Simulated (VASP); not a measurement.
Cs2AgBiBr6:

```
CELL_PARAMETERS angstrom
0.00000 5.61610 5.61610
5.61610 0.00000 5.61610
5.61610 5.61610 0.00000
ATOMIC_POSITIONS crystal
Bi 0.00000 0.00000 0.00000
Cs 0.75000 0.75000 0.75000
Cs 0.25000 0.25000 0.25000
Ag 0.50000 0.50000 0.50000
Br 0.74945 0.74945 0.25055
Br 0.25055 0.25055 0.74945
Br 0.74945 0.25055 0.25055
Br 0.74945 0.25055 0.74945
Br 0.25055 0.74945 0.74945
Br 0.25055 0.74945 0.25055
```

- Program: VASP 6.6.1
- Task: relaxation of cell and atoms
- Functional: PBE
- Potentials or basis: VASP PAW PBE potentials, release 64 (Bi_d, Cs_sv, Ag, Br)
- Cutoff: 600 eV
- k mesh: 4 × 4 × 4
- Occupations: fermi-dirac, width 0.05 eV
- Spin: no spin polarisation

At the start: pressure 1.9 GPa; volume 35.43 Å³/atom.

**Question.** How do energy, volume and symmetry change on relaxing?

**Answer.** Over 6 steps the energy falls by 13.8 meV/atom and the volume is 37.74 Å³/atom (+6.5 %); space group Fm-3m (No. 225, to 0.1 Å) before and after.

Step by step:
| step | energy change (eV) | largest force (eV/Å) | pressure (GPa) | volume (Å³) |
| --- | --- | --- | --- | --- |
| 1 | 0.0000 | 0.2944 | 1.87 | 354.27 |
| 2 | -0.1367 | 0.0212 | 0.09 | 375.89 |
| 3 | -0.1370 | 0.0348 | 0.02 | 376.99 |
| 4 | -0.1370 | 0.0291 | 0.05 | 376.53 |
| 5 | -0.1373 | 0.0189 | 0.04 | 376.84 |
| 6 | -0.1376 | 0.0008 | 0.03 | 377.43 |

Final structure:
```
Bi Cs Ag Br
1.0
     0.00000    5.73590    5.73590
     5.73590    0.00000    5.73590
     5.73590    5.73590    0.00000
Bi Cs Ag Br
1 2 1 6
Direct
  0.00000 0.00000 0.00000
  0.75000 0.75000 0.75000
  0.25000 0.25000 0.25000
  0.50000 0.50000 0.50000
  0.74857 0.74857 0.25143
  0.25143 0.25143 0.74857
  0.74857 0.25143 0.25143
  0.74857 0.25143 0.74857
  0.25143 0.74857 0.74857
  0.25143 0.74857 0.25143
```

Time and hardware: the PBE cell relaxation behind this (10 atoms in its input) took 9 min on one MPI rank of Intel Xeon 6975P-C (Granite Rapids). The command was `mpirun -np 1 vasp_std > vasp.out`. The host was shared with other jobs.
